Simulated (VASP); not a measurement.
# Ca3PbN (Pm-3m) in VASP: notebook

The runs below take Ca3PbN through single point, with LDA.

Everything below comes from runs of VASP 6.6.1. Logs are shortened: lines on timing, memory, paths and dates and some standing lists are left out, and cuts for length are marked.

## 1. The cell of the first run

Symmetry: Pm-3m, No. 221, cubic system. The conventional cell has a = 5.954 Å, b = 5.954 Å, c = 5.954 Å, α = 90.00°, β = 90.00°, γ = 90.00°. Ca (site symmetry 4/mmm) has 2 Pb at 2.98 Å within 3.9 Å. Pb (site symmetry m-3m) has 6 Ca at 2.98 Å within 3.9 Å. Within 5.5 Å of N (site symmetry m-3m) lie 12 Ca at 4.21 Å and 8 Pb at 5.16 Å.

## 2. Single point, LDA

File INCAR:

```
ALGO = Normal
EDIFF = 1E-6
ENCUT = 600
GGA = CA
GGA_COMPAT = False
ISIF = 2
ISMEAR = 1
LASPH = True
LCHARG = False
LREAL = False
LWAVE = False
NBANDS = 32
NELM = 120
PREC = Accurate
SIGMA = 0.15
```

File KPOINTS:

```
k-points
0
Gamma
  4 4 4
```

File POSCAR:

```
Ca3PbN
1.0
    5.9539870000      0.0000000000      0.0000000000
    0.0000000000      5.9539870000      0.0000000000
    0.0000000000      0.0000000000      5.9539870000
Ca Pb N
3 1 1
Direct
    0.5000000000      0.5000000000      0.0000000000
    0.5000000000      0.0000000000      0.5000000000
    0.0000000000      0.5000000000      0.5000000000
    0.5000000000      0.5000000000      0.5000000000
    0.0000000000      0.0000000000      0.0000000000
```

Potentials or basis: VASP PAW LDA potentials, release 64 (Ca_sv, Pb_d, N).

Launch:

```sh
cat potpaw_LDA.64/Ca_sv/POTCAR potpaw_LDA.64/Pb_d/POTCAR potpaw_LDA.64/N/POTCAR > POTCAR
mpirun -np 1 vasp_std > vasp.out
```

OUTCAR:

```text
EDIFF = 1E-6
   ENCUT = 600
   GGA = CA
   ISIF = 2
   ISMEAR = 1
   LASPH = True
   LREAL = False
   NELM = 120
   PREC = Accurate

 ion  position               nearest neighbor table
   1  0.500  0.500  0.000-   4 2.98   4 2.98
   2  0.500  0.000  0.500-   4 2.98   4 2.98
   3  0.000  0.500  0.500-   4 2.98   4 2.98
   4  0.500  0.500  0.500-   1 2.98   2 2.98   3 2.98   1 2.98   2 2.98   3 2.98
   5  0.000  0.000  0.000-

  LATTYP: Found a simple cubic cell.
 ALAT       =     5.9539870000

  Lattice vectors:

 A1 = (   5.9539870000,   0.0000000000,   0.0000000000)
 A2 = (   0.0000000000,   5.9539870000,   0.0000000000)
 A3 = (   0.0000000000,   0.0000000000,   5.9539870000)

Analysis of symmetry for initial positions (statically):
=====================================================================
 Subroutine PRICEL returns:
 Original cell was already a primitive cell.

 Routine SETGRP: Setting up the symmetry group for a
 simple cubic supercell.

 Subroutine GETGRP returns: Found 48 space group operations
 (whereof 48 operations were pure point group operations)
 out of a pool of 48 trial point group operations.

The static configuration has the point symmetry O_h .

Analysis of symmetry for dynamics (positions and initial velocities):
=====================================================================
 Subroutine PRICEL returns:
 Original cell was already a primitive cell.

 Routine SETGRP: Setting up the symmetry group for a
 simple cubic supercell.

 Subroutine GETGRP returns: Found 48 space group operations
 (whereof 48 operations were pure point group operations)
 out of a pool of 48 trial point group operations.

The dynamic configuration has the point symmetry O_h .

 Subroutine INISYM returns: Found 48 space group operations
 (whereof 48 operations are pure point group operations),
 and found     1 'primitive' translations

----------------------------------------------------------------------------------------

                                     Primitive cell

  volume of cell :     211.0686

  direct lattice vectors                    reciprocal lattice vectors
     5.953987000  0.000000000  0.000000000     0.167954683  0.000000000  0.000000000
     0.000000000  5.953987000  0.000000000     0.000000000  0.167954683  0.000000000
     0.000000000  0.000000000  5.953987000     0.000000000  0.000000000  0.167954683

  length of vectors
     5.953987000  5.953987000  5.953987000     0.167954683  0.167954683  0.167954683

  position of ions in fractional coordinates (direct lattice)
     0.500000000  0.500000000  0.000000000
     0.500000000  0.000000000  0.500000000
     0.000000000  0.500000000  0.500000000
     0.500000000  0.500000000  0.500000000
     0.000000000  0.000000000  0.000000000

  ion indices of the primitive-cell ions
   primitive index   ion index
                 1           1
                 2           2
                 3           3
                 4           4
                 5           5

----------------------------------------------------------------------------------------

 KPOINTS: k-points

Automatic generation of k-mesh.
 Grid dimensions read from file:
 generate k-points for:    4    4    4

 Generating k-lattice:

  Cartesian coordinates                     Fractional coordinates (reciprocal lattice)
     0.041988671  0.000000000  0.000000000     0.250000000  0.000000000  0.000000000
     0.000000000  0.041988671  0.000000000     0.000000000  0.250000000  0.000000000
     0.000000000  0.000000000  0.041988671     0.000000000  0.000000000  0.250000000

  Length of vectors
     0.041988671  0.041988671  0.041988671

  Shift w.r.t. Gamma in fractional coordinates (k-lattice)
     0.000000000  0.000000000  0.000000000

 Subroutine IBZKPT returns following result:
 ===========================================

 Found     10 irreducible k-points:

 Following reciprocal coordinates:
            Coordinates               Weight
  0.000000  0.000000  0.000000      1.000000
  0.250000  0.000000  0.000000      6.000000
  0.500000  0.000000  0.000000      3.000000
  0.250000  0.250000  0.000000     12.000000
  0.500000  0.250000  0.000000     12.000000
  0.500000  0.500000  0.000000      3.000000
  0.250000  0.250000  0.250000      8.000000
  0.500000  0.250000  0.250000     12.000000
  0.500000  0.500000  0.250000      6.000000
  0.500000  0.500000  0.500000      1.000000
   k-points           NKPTS =     10   k-points in BZ     NKDIM =     10   number of bands    NBANDS=     32
   number of dos      NEDOS =    301   number of ions     NIONS =      5
   total plane-waves  NPLWV = 110592
   dimension x,y,z NGX =    48 NGY =   48 NGZ =   48
   dimension x,y,z NGXF=    96 NGYF=   96 NGZF=   96
   ions per type =               3   1   1
   NGX,Y,Z   is equivalent  to a cutoff of  13.40, 13.40, 13.40 a.u.
   NGXF,Y,Z  is equivalent  to a cutoff of  26.80, 26.80, 26.80 a.u.
 SYSTEM =  unknown system
   PREC   = accura    normal or accurate (medium, high low for compatibility)
   ISTART =      0    job   : 0-new  1-cont  2-samecut
   ICHARG =      2    charge: 1-file 2-atom 10-const
   ISPIN  =      1    spin polarized calculation?
   LNONCOLLINEAR =      F non collinear calculations
   LSORBIT =      F    spin-orbit coupling
   LASPH  =      T    aspherical Exc in radial PAW
   ENCUT  =  600.0 eV  44.10 Ry    6.64 a.u.  11.89 11.89 11.89*2*pi/ulx,y,z
   NELM   =    120;   NELMIN=  2; NELMDL= -5     # of ELM steps
   EDIFF  = 0.1E-05   stopping-criterion for ELM
   LREAL  =      F    real-space projection
   EDIFFG = 0.1E-04   stopping-criterion for IOM
   NSW    =      0    number of steps for IOM
   IBRION =     -1    ionic relax: 0-MD 1-quasi-New 2-CG
   NFREE  =      0    steps in history (QN), initial steepest desc. (CG)
   ISIF   =      2    stress and relaxation
   ISYM   =      2    0-nonsym 1-usesym 2-fastsym
   POTIM  = 0.5000    time-step for ionic-motion
   TEBEG  =    0.0;   TEEND  =   0.0 temperature during run
   PSTRESS=    0.0 pullay stress
   NELECT =      49.0000    total number of electrons
   NUPDOWN=      -1.0000    fix difference up-down
   EMIN   =  10.00;   EMAX   =-10.00  energy-range for DOS
   EFERMI =   0.00;   METHOD = LEGACY
   ISMEAR =     1;   SIGMA  =   0.15  broadening in eV -4-tet -1-fermi 0-gaus
   EFERMI_NEDOS =   21; number of points for ismear=-14 and -15
   IALGO  =     38    algorithm
   IMIX   =      4    mixing-type and parameters
     AMIX     =   0.40;   BMIX     =  1.00
     AMIX_MAG =   1.60;   BMIX_MAG =  1.00
  volume/ion in A,a.u.               =      42.21       284.87
  Fermi-wavevector in a.u.,A,eV,Ry     =   1.006157  1.901361 13.773877  1.012351
  Thomas-Fermi vector in A             =   2.138881
   LORBIT       =      0    0 simple, 1 ext, 2 COOP (PROOUT), +10 PAW based schemes
   GGA     = CA    functional components
   LHFCALC =     F    Hartree Fock is set to
   AEXX    =    0.0000 exact exchange contribution
   IVDW    =     0    specifies the selected vdW correction
   LEPSILON=     F    determine dielectric tensor
   LRPA    =     F    only Hartree local field effects (RPA)
 non-spin polarized calculation
 Methfessel and Paxton  Order N= 1 SIGMA  =   0.15
  energy-cutoff  :      600.00
  volume of cell :      211.07
 maximum number of plane-waves:      7088
 NGX is ok and might be reduce to    48

 number of electron      49.0000001 magnetization

 Free energy of the ion-electron system (eV)
  ---------------------------------------------------
  ext. energy  EPLUGINS =         0.00000000
  ---------------------------------------------------
  free energy    TOTEN  =       -15.13406234 eV

  energy without entropy =      -15.13055762  energy(sigma->0) =      -15.13289410

 E-fermi :   0.7714     XC(G=0):  -7.4733

 val. band max:        0.7567025816   @ k =   0.2500   0.2500   0.0000
 cond. band min:       0.8557014662   @ k =   0.2500   0.2500   0.0000
 fundamental gap:      0.0989988846
 Fermi energy:         0.7714470270

 k-point     1 :       0.0000    0.0000    0.0000
  band No.  band energies     occupation
      1     -40.6933      2.00000
      2     -40.6878      2.00000
      3     -40.6878      2.00000
      4     -22.0175      2.00000
      5     -22.0175      2.00000
      6     -22.0175      2.00000
[... 24 lines left out ...]
     31       2.1922     -0.00000
     32       3.8391      0.00000

 k-point     2 :       0.2500    0.0000    0.0000
  band No.  band energies     occupation
      1     -40.6925      2.00000
      2     -40.6884      2.00000
      3     -40.6878      2.00000
      4     -22.0155      2.00000
      5     -22.0155      2.00000
      6     -22.0155      2.00000
[... 24 lines left out ...]
     31       2.4967     -0.00000
     32       3.7261     -0.00000

 k-point     3 :       0.5000    0.0000    0.0000
  band No.  band energies     occupation
      1     -40.6914      2.00000
      2     -40.6893      2.00000
      3     -40.6878      2.00000
      4     -22.0126      2.00000
      5     -22.0119      2.00000
      6     -22.0119      2.00000
[... 24 lines left out ...]
     31       2.7440     -0.00000
     32       3.2699     -0.00000

 k-point     4 :       0.2500    0.2500    0.0000
  band No.  band energies     occupation
      1     -40.6919      2.00000
      2     -40.6886      2.00000
      3     -40.6882      2.00000
      4     -22.0209      2.00000
      5     -22.0138      2.00000
      6     -22.0116      2.00000
[... 164 lines left out ...]
     31       2.9547     -0.00000
     32       3.1645     -0.00000

 k-point     9 :       0.5000    0.5000    0.2500
  band No.  band energies     occupation
      1     -40.6895      2.00000
      2     -40.6893      2.00000
      3     -40.6893      2.00000
      4     -22.0287      2.00000
      5     -22.0230      2.00000
      6     -22.0230      2.00000
[... 24 lines left out ...]
     31       3.0689     -0.00000
     32       3.1001     -0.00000

 k-point    10 :       0.5000    0.5000    0.5000
  band No.  band energies     occupation
      1     -40.6893      2.00000
      2     -40.6893      2.00000
      3     -40.6893      2.00000
      4     -22.0287      2.00000
      5     -22.0287      2.00000
      6     -22.0287      2.00000
[... 24 lines left out ...]
     31       3.0921     -0.00000
     32       3.0923     -0.00000

------------------------ aborting loop because EDIFF is reached ----------------------------------------

  FORCE on cell =-STRESS in cart. coord.  units (eV):
  Direction    XX          YY          ZZ          XY          YZ          ZX
  --------------------------------------------------------------------------------------
  -------------------------------------------------------------------------------------
  Total       -3.4195103     -3.4195103     -3.4195103      0.0000000     -0.0000000      0.0000000
  in kB      -25.9567820    -25.9567820    -25.9567820      0.0000000     -0.0000000      0.0000000
  external PRESSURE =     -25.9567820 kB  Pullay stress =       0.0000000 kB

 VOLUME and BASIS-vectors are now :
 -----------------------------------------------------------------------------
  energy-cutoff  :      600.00
  volume of cell :      211.07
      direct lattice vectors                 reciprocal lattice vectors
     5.953987000  0.000000000  0.000000000     0.167954683  0.000000000  0.000000000
     0.000000000  5.953987000  0.000000000     0.000000000  0.167954683  0.000000000
     0.000000000  0.000000000  5.953987000     0.000000000  0.000000000  0.167954683

 POSITION                                       TOTAL-FORCE (eV/Angst)
 -----------------------------------------------------------------------------------
      2.97699      2.97699      0.00000         0.000000      0.000000      0.000000
      2.97699      0.00000      2.97699         0.000000      0.000000      0.000000
      0.00000      2.97699      2.97699         0.000000      0.000000      0.000000
      2.97699      2.97699      2.97699         0.000000      0.000000      0.000000
      0.00000      0.00000      0.00000         0.000000      0.000000      0.000000
 -----------------------------------------------------------------------------------
    total drift:                                0.000000     -0.000000     -0.000000

  FREE ENERGIE OF THE ION-ELECTRON SYSTEM (eV)
  ---------------------------------------------------
  free  energy   TOTEN  =       -15.1340623400 eV

  energy  without entropy=      -15.1305576175  energy(sigma->0) =      -15.13289410
```

Wall time 77 s (1 thread of Intel Xeon 8481C, shared host); peak memory 0.3 GiB.

Results:

- Free energy: -15.1341 eV
- Pressure: -2.6 GPa
- Band gap on the k mesh: zero (an odd number of electrons rules out a gap without spin polarisation)

Levels at points of the mesh, in eV from the Fermi level:
```
           k point  band 22  band 23  band 24  band 25  band 26  band 27  band 28  band 29
(0.00, 0.00, 0.00)    -0.60    -0.43     0.35     0.35     0.35     1.14     1.14     1.42
(0.50, 0.00, 0.00)    -0.56    -0.56    -0.11    -0.11     1.32     1.49     1.57     1.88
(0.50, 0.50, 0.00)    -0.73    -0.10    -0.10    -0.08     1.26     1.90     1.94     1.94
(0.50, 0.50, 0.50)    -1.99    -0.36    -0.36    -0.36     1.67     2.20     2.20     2.20
```

Caveat: spin-orbit coupling is left out, which moves the levels of the heavy elements.

## 3. Single point, LDA

File INCAR:

```
  ALGO = Normal
  EDIFF = 1E-6
  ENCUT = 600
  GGA_COMPAT = F
  ISIF = 2
  ISMEAR = 1
  LASPH = T
  LCHARG = F
  LREAL = F
  LWAVE = F
  NBANDS = 32
  NELM = 120
  PREC = Accurate
  SIGMA = 0.15
```

KPOINTS is that of step 2.

POSCAR is that of step 2.

Potentials or basis: VASP PAW LDA potentials, release 64 (Ca_sv, Pb_d, N).

Launch:

```sh
cat potpaw_LDA.64/Ca_sv/POTCAR potpaw_LDA.64/Pb_d/POTCAR potpaw_LDA.64/N/POTCAR > POTCAR
mpirun -np 1 vasp_std > vasp.out
```

Wall time 68 s (1 thread of Intel Xeon 8481C, shared host); peak memory 0.3 GiB.

It converged, with:

```
Free energy            : -15.1341 eV
Pressure               : -2.6 GPa
Band gap on the k mesh : zero (an odd number of electrons rules out a gap without spin polarisation)
```

Levels at points of the mesh, in eV from the Fermi level:
```csv
k point,band 23,band 24,band 25,band 26,band 27,band 28
"(0.00, 0.00, 0.00)",-0.43,0.35,0.35,0.35,1.14,1.14
"(0.50, 0.00, 0.00)",-0.56,-0.11,-0.11,1.32,1.49,1.57
"(0.50, 0.50, 0.00)",-0.10,-0.10,-0.08,1.26,1.90,1.94
"(0.50, 0.50, 0.50)",-0.36,-0.36,-0.36,1.67,2.20,2.20
```

Caveat: spin-orbit coupling is left out, which moves the levels of the heavy elements.

[end of part 1 of 2]

The gap in the log of VASP goes by the Fermi energy; the results here count the filled bands.